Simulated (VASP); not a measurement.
Input of a VASP 6.6.1 run:

INCAR

```
SYSTEM = Ag
PREC = Accurate
ENCUT = 400
EDIFF = 1E-8
ISMEAR = -1
SIGMA = 0.05
LREAL = .False.
LASPH = .True.
NELM = 120
ALGO = Normal
ISIF = 2
LWAVE = .False.
LCHARG = .False.
LEFG = .True.
NBANDS = 18
GGA_COMPAT = .False.
```

The input KPOINTS:

```
Automatic mesh
0
Gamma
  14 14 8
  0 0 0
```

The input POSCAR:

```
Ag
1.0
    2.9885980420      0.0000000000      0.0000000000
   -1.4942990210      2.5882018261      0.0000000000
    0.0000000000      0.0000000000      4.7900000000
Ag
2
Direct
    0.3333333333      0.6666666667      0.2500000000
    0.6666666667      0.3333333333      0.7500000000
```

Potentials or basis: VASP PAW LDA potentials, release 64 (Ag).

The run is started by

```bash
$ cat potpaw_LDA.64/Ag/POTCAR > POTCAR
$ mpirun -np 1 vasp_std > vasp.out
```

Problem. Estimate the band gap on the k mesh.

Solution. Zero (bands 11 and 12 overlap by 6.67 eV).

Problem. What does it give for the pressure?

Solution. -13.3 GPa.

Stress tensor (GPa, compression positive):
```
-13.56   0.00   0.00
  0.00 -13.56   0.00
  0.00   0.00 -12.74
```

Caveat: the cell differs from its parent crystal (equal xx and yy strain of +2 %); the cell stands under tension; without QUAD_EFG the Cq values of the log hold for a quadrupole moment of 1 mb, not for the nuclei.

The VASP run behind this (2 atoms in its input) needed 43 s of wall time on one MPI rank of Intel Xeon 8481C. The host was shared with other jobs, which can slow a run.
